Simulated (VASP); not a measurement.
# MgO (rocksalt type) (Fm-3m) in VASP: further runs, part 2 of 3

VASP 6.6.1. The steps go on from the part before.

## Step 3: Single point, LDA

Contents of INCAR:

```
  PREC = Accurate
  ENCUT = 520
  EDIFF = 1E-7
  ISMEAR = -1
  SIGMA = 0.05
  LREAL = False
  LASPH = True
  NELM = 100
  ALGO = Normal
  ISIF = 2
  LWAVE = False
  LCHARG = True
  LELF = True
  LVHAR = True
  NBANDS = 11
```

Contents of KPOINTS:

```
Automatic mesh
0
Gamma
  16 16 16
```

Contents of POSCAR:

```
MgO
1.0
    0.0000000000      2.1269184909      2.1269184909
    2.1269184909      0.0000000000      2.1269184909
    2.1269184909      2.1269184909      0.0000000000
Mg O
1 1
Direct
    0.0000000000      0.0000000000      0.0000000000
    0.5000000000      0.5000000000      0.5000000000
```

Potentials or basis: VASP PAW LDA potentials, release 64 (Mg, O).

Command:

```console
$ cat potpaw_LDA.64/Mg/POTCAR potpaw_LDA.64/O/POTCAR > POTCAR
$ mpirun -np 1 vasp_std > vasp.out
```

OUTCAR:

```text
PREC = Accurate
   ENCUT = 520
   EDIFF = 1E-7
   ISMEAR = -1
   LREAL = False
   LASPH = True
   NELM = 100
   ISIF = 2

 ion  position               nearest neighbor table
   1  0.000  0.000  0.000-   2 2.13   2 2.13   2 2.13   2 2.13   2 2.13   2 2.13
   2  0.500  0.500  0.500-   1 2.13   1 2.13   1 2.13   1 2.13   1 2.13   1 2.13

  LATTYP: Found a face centered cubic cell.
 ALAT       =     4.2538369818

  Lattice vectors:

 A1 = (   0.0000000000,   2.1269184909,   2.1269184909)
 A2 = (   2.1269184909,   0.0000000000,   2.1269184909)
 A3 = (   2.1269184909,   2.1269184909,   0.0000000000)

Analysis of symmetry for initial positions (statically):
=====================================================================
 Subroutine PRICEL returns:
 Original cell was already a primitive cell.

 Routine SETGRP: Setting up the symmetry group for a
 face centered cubic supercell.

 Subroutine GETGRP returns: Found 48 space group operations
 (whereof 48 operations were pure point group operations)
 out of a pool of 48 trial point group operations.

The static configuration has the point symmetry O_h .

Analysis of symmetry for dynamics (positions and initial velocities):
=====================================================================
 Subroutine PRICEL returns:
 Original cell was already a primitive cell.

 Routine SETGRP: Setting up the symmetry group for a
 face centered cubic supercell.

 Subroutine GETGRP returns: Found 48 space group operations
 (whereof 48 operations were pure point group operations)
 out of a pool of 48 trial point group operations.

The dynamic configuration has the point symmetry O_h .

 Subroutine INISYM returns: Found 48 space group operations
 (whereof 48 operations are pure point group operations),
 and found     1 'primitive' translations

----------------------------------------------------------------------------------------

                                     Primitive cell
[... 112 lines left out ...]
  volume/ion in A,a.u.               =       9.62        64.93
  Fermi-wavevector in a.u.,A,eV,Ry     =   1.221830  2.308923 20.311697  1.492868
  Thomas-Fermi vector in A             =   2.356998
   LORBIT       =      0    0 simple, 1 ext, 2 COOP (PROOUT), +10 PAW based schemes
   GGA     = CA    functional components
   LHFCALC =     F    Hartree Fock is set to
   AEXX    =    0.0000 exact exchange contribution
   IVDW    =     0    specifies the selected vdW correction
   LEPSILON=     F    determine dielectric tensor
   LRPA    =     F    only Hartree local field effects (RPA)
 non-spin polarized calculation
  energy-cutoff  :      520.00
  volume of cell :       19.24
 maximum number of plane-waves:       534
   NGX = 11   NGY = 11   NGZ = 11

 number of electron       8.0000004 magnetization

 Free energy of the ion-electron system (eV)
  ---------------------------------------------------
  ext. energy  EPLUGINS =         0.00000000
  ---------------------------------------------------
  free energy    TOTEN  =       -13.39112491 eV

  energy without entropy =      -13.39112491  energy(sigma->0) =      -13.39112491

 E-fermi :   3.7313     XC(G=0): -11.4497

 val. band max:        2.6594765851   @ k =   0.0000   0.0000   0.0000
 cond. band min:       7.0328465421   @ k =   0.0000   0.0000   0.0000
 fundamental gap:      4.3733699570
 Fermi energy:         3.7313369846

 k-point     1 :       0.0000    0.0000    0.0000
  band No.  band energies     occupation
      1     -14.1903      2.00000
      2       2.6595      2.00000
      3       2.6595      2.00000
      4       2.6595      2.00000
      5       7.0328      0.00000
      6      18.0235      0.00000
      7      18.0235      0.00000
      8      18.0235      0.00000
      9      21.9717      0.00000
     10      23.5784      0.00000
     11      23.5784      0.00000
[... 309 lines left out ...]
 k-point    24 :      -0.0625    0.0625    0.0000
  band No.  band energies     occupation
      1     -14.0814      2.00000
      2       2.0116      2.00000
      3       2.5331      2.00000
      4       2.6153      2.00000
      5       7.6903      0.00000
      6      16.7628      0.00000
      7      18.2307      0.00000
      8      18.2800      0.00000
      9      22.3394      0.00000
     10      23.1595      0.00000
     11      23.6538      0.00000

 [... further k-points ...]
[... 5 lines left out ...]
  --------------------------------------------------------------------------------------
  -------------------------------------------------------------------------------------
  Total       -1.4170454     -1.4170454     -1.4170454     -0.0000000      0.0000000      0.0000000
  in kB     -117.9809267   -117.9809267   -117.9809267     -0.0000000      0.0000000      0.0000000
  external PRESSURE =    -117.9809267 kB  Pullay stress =       0.0000000 kB

 VOLUME and BASIS-vectors are now :
 -----------------------------------------------------------------------------
  energy-cutoff  :      520.00
  volume of cell :       19.24
      direct lattice vectors                 reciprocal lattice vectors
     0.000000000  2.126918491  2.126918491    -0.235081881  0.235081881  0.235081881
     2.126918491  0.000000000  2.126918491     0.235081881 -0.235081881  0.235081881
     2.126918491  2.126918491  0.000000000     0.235081881  0.235081881 -0.235081881

 POSITION                                       TOTAL-FORCE (eV/Angst)
 -----------------------------------------------------------------------------------
      0.00000      0.00000      0.00000         0.000000      0.000000     -0.000000
      2.12692      2.12692      2.12692        -0.000000     -0.000000      0.000000
 -----------------------------------------------------------------------------------
    total drift:                               -0.000000     -0.000000      0.000000

  FREE ENERGIE OF THE ION-ELECTRON SYSTEM (eV)
  ---------------------------------------------------
  free  energy   TOTEN  =       -13.3911249122 eV

  energy  without entropy=      -13.3911249122  energy(sigma->0) =      -13.39112491
```

OSZICAR:

```text
N       E                     dE             d eps       ncg     rms          rms(c)
DAV:   1     0.102925820956E+02    0.10293E+02   -0.45441E+03  3662   0.639E+02
DAV:   2    -0.144438672262E+02   -0.24736E+02   -0.24188E+02  3620   0.132E+02
DAV:   3    -0.149544979130E+02   -0.51063E+00   -0.51025E+00  3866   0.162E+01
DAV:   4    -0.149556470255E+02   -0.11491E-02   -0.11491E-02  3457   0.872E-01
DAV:   5    -0.149556505955E+02   -0.35700E-05   -0.35700E-05  3739   0.455E-02    0.701E+00
DAV:   6    -0.134581169347E+02    0.14975E+01   -0.90065E+00  3313   0.160E+01    0.231E+00
DAV:   7    -0.134163313002E+02    0.41786E-01   -0.78329E-02  3523   0.235E+00    0.130E+00
DAV:   8    -0.133916998872E+02    0.24631E-01   -0.35526E-02  3346   0.187E+00    0.245E-01
DAV:   9    -0.133912970395E+02    0.40285E-03   -0.43383E-04  3646   0.156E-01    0.146E-01
DAV:  10    -0.133911254657E+02    0.17157E-03   -0.41204E-04  3454   0.172E-01    0.618E-03
DAV:  11    -0.133911248895E+02    0.57620E-06   -0.46158E-06  3625   0.118E-02    0.258E-03
DAV:  12    -0.133911249122E+02   -0.22692E-07   -0.63241E-08  2897   0.198E-03
   1 F= -.13391125E+02 E0= -.13391125E+02  d E =-.962150E-11
```

Run time: 11 s. Hardware: 1 thread of Intel Xeon 6975P-C (Granite Rapids), shared host; peak memory 0.15 GiB.

What came out:

```yaml
Free_energy: -13.3911 eV
Pressure: -11.8 GPa
Band_gap_on_the_k_mesh: 4.37 eV, direct
```

A k mesh can miss the band edges.

(Continued in part 3 of 3.)
